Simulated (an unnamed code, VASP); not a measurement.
# NaCl in VASP and in the unnamed code

```
CELL_PARAMETERS angstrom
3.95546 0.00000 0.00000
-1.97773 3.42553 0.00000
0.00000 0.00000 6.83882
ATOMIC_POSITIONS crystal
Na 0.00000 0.00000 0.00000
Na 0.00000 0.00000 0.50000
Cl 0.33333 0.66667 0.25000
Cl 0.66667 0.33333 0.75000
```

Alike in both runs: task single point; functional PBE; k mesh 6 × 6 × 4; no spin polarisation.

|  | VASP | unnamed code |
| --- | --- | --- |
| version | VASP 6.6.1 | unnamed code |
| potentials or method | VASP PAW PBE potentials, release 64 (Na_pv, Cl) | plane waves, PAW |
| plane-wave cutoff (eV) | 520 | 420 |
| occupations | gaussian, width 0.01 eV | fixed |
| valence electrons in the cell | 28 | 32 |

```tsv
	VASP	unnamed code	unnamed code less VASP
gap on the k mesh at the Fermi level (eV)	4.90	4.90	0.000
pressure (GPa)	0.0	0.0	+0.03
```

VASP's potentials hold 28 valence electrons a cell and the unnamed code's 32, so a difference there can come from the potentials and not from the codes.

Cost of the runs:

|  | VASP | unnamed code |
| --- | --- | --- |
| wall time | not given | 1.2 s |
| run on | 1 core | 2 threads |
| processor | Intel Xeon 6975P-C (Granite Rapids) | Arm Neoverse V2 |
| launch command | `mpirun -np 1 vasp_std > vasp.out` | `dft run input.yaml --threads 2 --pin off --max-ram 2764MiB --backend cpu --events-out ev --progress --plain --runs-dir out` |

Each time is that of a single run on a shared host, so it is rough. A run may also have computed things that aren't shown. The unnamed code was a development build.
